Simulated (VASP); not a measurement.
# HfC2 (I4/mmm) in VASP: relaxation of shape and atoms at fixed volume with PBEsol

Aim: the relaxation of shape and atoms at fixed volume of HfC2 with PBEsol.

Program: VASP 6.6.1. These are calculated values, not measurements. Logs are shortened: lines on timing, memory, paths and dates and some standing lists are left out, and cuts for length are marked.

### Step 1. The cell of the first run

The structure is tetragonal, space group I4/mmm (No. 139). Conventional cell: a = 3.363 Å, b = 3.363 Å, c = 5.907 Å, α = 90.00°, β = 90.00°, γ = 90.00°. Within 3.0 Å of Hf (site symmetry 4/mmm) lie 10 C at 2.28 to 2.47 Å. C (site symmetry 4mm) has 1 C at 1.35 Å within 1.8 Å.

### Step 2. Relaxation of shape and atoms at fixed volume, PBEsol (volume scaled by 1.040)

INCAR

```
PREC     = Accurate       # precision mode
ENCUT    = 600            # plane-wave cutoff, eV
EDIFF    = 1E-6           # SCF threshold, eV
ISMEAR   = 0              # smearing method
SIGMA    = 0.05           # smearing width, eV
LREAL    = False          # projectors in reciprocal space
LASPH    = True           # aspherical terms in the spheres
NELM     = 100            # most SCF steps
ALGO     = Normal         # electronic algorithm
ISIF     = 4              # what is computed and relaxed
LWAVE    = False          # write WAVECAR
LCHARG   = False          # write CHGCAR
GGA      = PS             # functional
IBRION   = 2              # ionic algorithm
NSW      = 60             # ionic steps
EDIFFG   = -0.01          # ionic threshold
```

KPOINTS

```
regular mesh
0
Gamma
  12 12 12
```

POSCAR

```
HfC2
1.0
   -1.6813371460      1.6813371460      2.9533998191
    1.6813371460     -1.6813371460      2.9533998191
    1.6813371460      1.6813371460     -2.9533998191
Hf C
1 2
Direct
    0.0000000000      0.0000000000      0.0000000000
    0.3858590675      0.3858590675      0.0000000000
    0.6141409325      0.6141409325      0.0000000000
```

Potentials or basis: VASP PAW PBE potentials, release 64 (Hf_pv, C).

Launch:

```console
$ cat potpaw_PBE.64/Hf_pv/POTCAR potpaw_PBE.64/C/POTCAR > POTCAR
$ mpirun -np 1 vasp_std > vasp.out
```

OUTCAR:

```text
PREC = Accurate
   ENCUT = 600
   EDIFF = 1E-6
   ISMEAR = 0
   LREAL = False
   LASPH = True
   NELM = 100
   ISIF = 4
   GGA = PS
   IBRION = 2
   NSW = 60
   EDIFFG = -0.01

 ion  position               nearest neighbor table
   1  0.000  0.000  0.000-   2 2.28   3 2.28   3 2.47   2 2.47   3 2.47   3 2.47   3 2.47   2 2.47
                             2 2.47   2 2.47
   2  0.386  0.386  0.000-   3 1.35   1 2.28   1 2.47   1 2.47   1 2.47   1 2.47
   3  0.614  0.614  0.000-   2 1.35   1 2.28   1 2.47   1 2.47   1 2.47   1 2.47

  LATTYP: Found a body centered tetragonal cell.
 ALAT       =     3.3626742920
 C/A-ratio  =     1.7565779868

  Lattice vectors:

 A1 = (  -1.6813371460,   1.6813371460,   2.9533998191)
 A2 = (   1.6813371460,  -1.6813371460,   2.9533998191)
 A3 = (   1.6813371460,   1.6813371460,  -2.9533998191)

Analysis of symmetry for initial positions (statically):
=====================================================================
 Subroutine PRICEL returns:
 Original cell was already a primitive cell.

 Routine SETGRP: Setting up the symmetry group for a
 body centered tetragonal supercell.

 Subroutine GETGRP returns: Found 16 space group operations
 (whereof 16 operations were pure point group operations)
 out of a pool of 16 trial point group operations.

The static configuration has the point symmetry D_4h.

Analysis of symmetry for dynamics (positions and initial velocities):
=====================================================================
 Subroutine PRICEL returns:
 Original cell was already a primitive cell.

 Routine SETGRP: Setting up the symmetry group for a
 body centered tetragonal supercell.

 Subroutine GETGRP returns: Found 16 space group operations
 (whereof 16 operations were pure point group operations)
 out of a pool of 16 trial point group operations.

The dynamic configuration has the point symmetry D_4h.

 Subroutine INISYM returns: Found 16 space group operations
 (whereof 16 operations are pure point group operations),
 and found     1 'primitive' translations

----------------------------------------------------------------------------------------

                                     Primitive cell

  volume of cell :      33.3958

  direct lattice vectors                    reciprocal lattice vectors
    -1.681337146  1.681337146  2.953399819     0.000000000  0.297382355  0.169296415
     1.681337146 -1.681337146  2.953399819     0.297382355  0.000000000  0.169296415
     1.681337146  1.681337146 -2.953399819     0.297382355  0.297382355  0.000000000

  length of vectors
     3.791617028  3.791617028  3.791617028     0.342195180  0.342195180  0.420562160

  position of ions in fractional coordinates (direct lattice)
     0.000000000  0.000000000  0.000000000
     0.385859068  0.385859068  0.000000000
     0.614140932  0.614140932  0.000000000

  ion indices of the primitive-cell ions
   primitive index   ion index
                 1           1
                 2           2
                 3           3

----------------------------------------------------------------------------------------

 KPOINTS: regular mesh

Automatic generation of k-mesh.
 Grid dimensions read from file:
 generate k-points for:   12   12   12

 Generating k-lattice:

  Cartesian coordinates                     Fractional coordinates (reciprocal lattice)
     0.000000000  0.024781863  0.014108035     0.083333333  0.000000000  0.000000000
     0.024781863  0.000000000  0.014108035     0.000000000  0.083333333  0.000000000
     0.024781863  0.024781863  0.000000000     0.000000000  0.000000000  0.083333333

  Length of vectors
     0.028516265  0.028516265  0.035046847

  Shift w.r.t. Gamma in fractional coordinates (k-lattice)
     0.000000000  0.000000000  0.000000000

 Subroutine IBZKPT returns following result:
 ===========================================

 Found    163 irreducible k-points:

 Following reciprocal coordinates:
            Coordinates               Weight
  0.000000  0.000000  0.000000      1.000000
  0.083333  0.000000 -0.000000      8.000000
  0.166667  0.000000  0.000000      8.000000
  0.250000  0.000000  0.000000      8.000000
  0.333333  0.000000  0.000000      8.000000
  0.416667  0.000000 -0.000000      8.000000
[... 16 lines left out ...]
  0.500000  0.166667  0.000000     16.000000
 -0.416667  0.166667  0.000000     16.000000
 [... further k-points ...]
   k-points           NKPTS =    163   k-points in BZ     NKDIM =    163   number of bands    NBANDS=     13
   number of dos      NEDOS =    301   number of ions     NIONS =      3
   total plane-waves  NPLWV =  27000
   dimension x,y,z NGX =    30 NGY =   30 NGZ =   30
   dimension x,y,z NGXF=    60 NGYF=   60 NGZF=   60
   ions per type =               1   2
   NGX,Y,Z   is equivalent  to a cutoff of  13.15, 13.15, 13.15 a.u.
   NGXF,Y,Z  is equivalent  to a cutoff of  26.31, 26.31, 26.31 a.u.
 SYSTEM =  unknown system
   PREC   = accura    normal or accurate (medium, high low for compatibility)
   ISTART =      0    job   : 0-new  1-cont  2-samecut
   ICHARG =      2    charge: 1-file 2-atom 10-const
   ISPIN  =      1    spin polarized calculation?
   LNONCOLLINEAR =      F non collinear calculations
   LSORBIT =      F    spin-orbit coupling
   LASPH  =      T    aspherical Exc in radial PAW
   ENCUT  =  600.0 eV  44.10 Ry    6.64 a.u.   7.57  7.57  7.57*2*pi/ulx,y,z
   NELM   =    100;   NELMIN=  2; NELMDL= -5     # of ELM steps
   EDIFF  = 0.1E-05   stopping-criterion for ELM
   LREAL  =      F    real-space projection
   EDIFFG = -.1E-01   stopping-criterion for IOM
   NSW    =     60    number of steps for IOM
   IBRION =      2    ionic relax: 0-MD 1-quasi-New 2-CG
   NFREE  =      1    steps in history (QN), initial steepest desc. (CG)
   ISIF   =      4    stress and relaxation
   ISYM   =      2    0-nonsym 1-usesym 2-fastsym
   POTIM  = 0.5000    time-step for ionic-motion
   TEBEG  =    0.0;   TEEND  =   0.0 temperature during run
   PSTRESS=    0.0 pullay stress
   NELECT =      18.0000    total number of electrons
   NUPDOWN=      -1.0000    fix difference up-down
   EMIN   =  10.00;   EMAX   =-10.00  energy-range for DOS
   EFERMI =   0.00;   METHOD = LEGACY
   ISMEAR =     0;   SIGMA  =   0.05  broadening in eV -4-tet -1-fermi 0-gaus
   EFERMI_NEDOS =   21; number of points for ismear=-14 and -15
   IALGO  =     38    algorithm
   IMIX   =      4    mixing-type and parameters
     AMIX     =   0.40;   BMIX     =  1.00
     AMIX_MAG =   1.60;   BMIX_MAG =  1.00
  volume/ion in A,a.u.               =      11.13        75.12
  Fermi-wavevector in a.u.,A,eV,Ry     =   1.332299  2.517680 24.150623  1.775021
  Thomas-Fermi vector in A             =   2.461244
   LORBIT       =      0    0 simple, 1 ext, 2 COOP (PROOUT), +10 PAW based schemes
   GGA     = PS    functional components
   LHFCALC =     F    Hartree Fock is set to
   AEXX    =    0.0000 exact exchange contribution
   IVDW    =     0    specifies the selected vdW correction
   LEPSILON=     F    determine dielectric tensor
   LRPA    =     F    only Hartree local field effects (RPA)
 conjugate gradient relaxation of ions
 non-spin polarized calculation
 Gauss-broadening in eV      SIGMA  =   0.05
  energy-cutoff  :      600.00
  volume of cell :       33.40
 maximum number of plane-waves:      1133
   NGX = 15   NGY = 15   NGZ = 15

--------------------------------------- Ionic step        1  -------------------------------------------

 number of electron      18.0000000 magnetization

 Free energy of the ion-electron system (eV)
  ---------------------------------------------------
  ext. energy  EPLUGINS =         0.00000000
  ---------------------------------------------------
  free energy    TOTEN  =       -29.87272645 eV

  energy without entropy =      -29.87134670  energy(sigma->0) =      -29.87203657

------------------------ aborting loop because EDIFF is reached ----------------------------------------

  FORCE on cell =-STRESS in cart. coord.  units (eV):
  Direction    XX          YY          ZZ          XY          YZ          ZX
  --------------------------------------------------------------------------------------
  -------------------------------------------------------------------------------------
  Total       -1.7003986     -1.7003986     -2.2688330      0.0000000      0.0000000      0.0000000
  in kB      -81.5773272    -81.5773272   -108.8482005      0.0000000      0.0000000      0.0000000
  external PRESSURE =     -90.6676183 kB  Pullay stress =       0.0000000 kB
[... 133 lines left out ...]
  energy  without entropy=      -29.8720813196  energy(sigma->0) =      -29.87288512

--------------------------------------- Ionic step        5  -------------------------------------------

 number of electron      18.0000000 magnetization

 Free energy of the ion-electron system (eV)
  ---------------------------------------------------
  ext. energy  EPLUGINS =         0.00000000
  ---------------------------------------------------
  free energy    TOTEN  =       -29.87370596 eV

  energy without entropy =      -29.87213790  energy(sigma->0) =      -29.87292193

 E-fermi :   6.8457     XC(G=0): -12.1915

 val. band max:        6.8204766109   @ k =  -0.1667   0.0833  -0.0000
 cond. band min:       6.8576949743   @ k =   0.3333   0.3333   0.0000
 fundamental gap:      0.0372183634
 Fermi energy:         6.8456969338

 k-point     1 :       0.0000    0.0000    0.0000
  band No.  band energies     occupation
      1     -24.4688      2.00000
      2     -24.4688      2.00000
      3     -24.2873      2.00000
      4     -10.1144      2.00000
      5      -0.6102      2.00000
      6       1.9386      2.00000
      7       3.4800      2.00000
      8       3.4800      2.00000
      9       4.7605      2.00000
     10       4.7605      2.00000
     11       5.5493      2.00000
     12       8.7668      0.00000
     13       8.8017      0.00000
[... 353 lines left out ...]
 k-point    24 :      -0.4167    0.1667    0.0000
  band No.  band energies     occupation
      1     -24.7666      2.00000
      2     -24.5221      2.00000
      3     -24.3399      2.00000
      4      -8.8153      2.00000
      5      -1.8029      2.00000
      6       0.2953      2.00000
      7       1.3177      2.00000
      8       2.1130      2.00000
      9       5.1207      2.00000
     10       8.8523      0.00000
     11       9.8061      0.00000
     12       9.9867      0.00000
     13      11.7092      0.00000

 [... further k-points ...]

------------------------ aborting loop because EDIFF is reached ----------------------------------------

  FORCE on cell =-STRESS in cart. coord.  units (eV):
  Direction    XX          YY          ZZ          XY          YZ          ZX
  --------------------------------------------------------------------------------------
  -------------------------------------------------------------------------------------
  Total       -1.7594674     -1.7594674     -1.7676050      0.0000000     -0.0000000      0.0000000
  in kB      -84.4111793    -84.4111793    -84.8015829      0.0000000     -0.0000000      0.0000000
  external PRESSURE =     -84.5413138 kB  Pullay stress =       0.0000000 kB
[... 18 lines left out ...]
  FREE ENERGIE OF THE ION-ELECTRON SYSTEM (eV)
  ---------------------------------------------------
  free  energy   TOTEN  =       -29.8737059578 eV

  energy  without entropy=      -29.8721378954  energy(sigma->0) =      -29.87292193

 reached required accuracy - stopping structural energy minimisation
```

Wall time 1.7 min (1 thread of Intel Xeon 6975P-C (Granite Rapids), shared host); peak memory 0.25 GiB.

What came out:

- Free energy: -29.8737 eV
- Energy gained by relaxing: 0.3 meV/atom
- Ionic steps: 5
- Pressure after relaxing: -8.5 GPa
- Largest force after relaxing: 0.004 eV/Å
- Band gap on the k mesh: zero (band 9 reaches 8.52 eV, above the bottom of band 10 at 4.76 eV)

Forces on the atoms (eV/Å):
```
Hf   0.000  0.000  0.000
C    0.000  0.000  0.004
C    0.000  0.000 -0.004
```

Step by step:
| step | energy change (eV) | largest force (eV/Å) | pressure (GPa) | volume (Å³) |
| --- | --- | --- | --- | --- |
| 1 | 0.0000 | 0.1809 | -9.07 | 33.40 |
| 2 | 0.0081 | 0.9424 | -6.63 | 33.40 |
| 3 | -0.0008 | 0.0591 | -8.54 | 33.40 |
| 4 | -0.0010 | 0.0235 | -8.43 | 33.40 |
| 5 | -0.0010 | 0.0044 | -8.45 | 33.40 |

Final structure:
```yaml
crystal:
  lattice:
    - [-1.68386, 1.68386, 2.94454]
    - [1.68386, -1.68386, 2.94454]
    - [1.68386, 1.68386, -2.94454]
  atoms:
    - { symbol: Hf, position: [0.00000, 0.00000, 0.00000] }
    - { symbol: C, position: [0.38597, 0.38597, 0.00000] }
    - { symbol: C, position: [0.61403, 0.61403, 0.00000] }
```

Caveat: the cell differs from its parent crystal (volume scaled by 1.040); the PAW data sets were made with another functional, which shifts forces and pressure a little; spin-orbit coupling is left out, which moves the levels of the heavy elements.
